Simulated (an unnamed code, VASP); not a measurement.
# SiGe2: VASP beside the unnamed code

Contents of INCAR:

```
PREC = Accurate ; ENCUT = 520
EDIFF = 1E-6 ; ISMEAR = 0
SIGMA = 0.1 ; LREAL = False
LASPH = True ; NELM = 80
ALGO = Normal ; ISIF = 2
LWAVE = False ; LCHARG = False
GGA = PE ; NBANDS = 41
```

KPOINTS

```
regular mesh
0
Gamma
  6 6 2
```

POSCAR

```
SiGe2
1.0
    2.9582785800      0.0000000000      0.0000000000
   -1.4791392900      2.5619444000      0.0000000000
    0.0000000000      0.0000000000     14.1879314100
Si Ge
2 4
Direct
    0.3333333300      0.6666666700      0.2500000000
    0.6666666700      0.3333333300      0.7500000000
    0.3333333300      0.6666666700      0.9166666700
    0.3333333300      0.6666666700      0.5833333300
    0.6666666700      0.3333333300      0.0833333300
    0.6666666700      0.3333333300      0.4166666700
```

Input for the unnamed code:

```yaml
crystal:
  lattice:
    - [2.95827858, 0.0, 0.0]
    - [-1.47913929, 2.5619444, 0.0]
    - [0.0, 0.0, 14.18793141]
  atoms:
    - { symbol: Si, position: [0.33333333, 0.66666667, 0.25] }
    - { symbol: Si, position: [0.66666667, 0.33333333, 0.75] }
    - { symbol: Ge, position: [0.33333333, 0.66666667, 0.91666667] }
    - { symbol: Ge, position: [0.33333333, 0.66666667, 0.58333333] }
    - { symbol: Ge, position: [0.66666667, 0.33333333, 0.08333333] }
    - { symbol: Ge, position: [0.66666667, 0.33333333, 0.41666667] }
basis:
  ecutwfc: 420
kpoints:
  mp_grid: { grid: [6, 6, 2] }
hamiltonian:
  xc: pbe
scf:
  occupations: { method: gaussian, width: 0.1 }
  lower_state_search: "off"
output:
  forces: true
  stress: true
  eigenvalues: true
```

Alike in both runs: task single point; functional PBE; k mesh 6 × 6 × 2; occupations gaussian, width 0.1 eV; no spin polarisation.

|  | VASP | unnamed code |
| --- | --- | --- |
| version | VASP 6.6.1 | unnamed code |
| potentials or method | VASP PAW PBE potentials, release 64 (Si, Ge_d) | scalar-relativistic, plane waves, PAW |
| plane-wave cutoff (eV) | 520 | 420 |
| valence electrons in the cell | 64 | 64 |

The unnamed code gave:

```
gap on the k mesh at the Fermi level (eV)                     : none
pressure (GPa)                                                : 0.4
traceless stress, the component that is largest in VASP (GPa) : -3.73
rms of the force components (eV/Å)                            : 0.199
```

Task: Which values does VASP return?

Result: gap on the k mesh at the Fermi level (eV): none; pressure (GPa): 0.3; traceless stress, the component that is largest in VASP (GPa): -3.75; rms of the force components (eV/Å): 0.201.

Atom by atom the forces differ by 0.001 eV/Å (rms over components). A gap of «none» marks a metal or a gap that the smearing closes. The functional is the same, so the differences come from potentials, cutoffs and numerics.

The k mesh is coarse, so the values compare programs but aren't converged.

How long it took:

- unnamed code: 5.6 s of wall time on 1 thread of an AMD EPYC 7571, started by `dft run input.yaml --threads 1 --pin off --max-ram 2560MiB --backend cpu --events-out ev --progress --plain --runs-dir out`.

Each run was timed once on a shared host, so it is rough. A time includes anything else that the run computed. The unnamed code was a development build. These times show the scale of the cost.
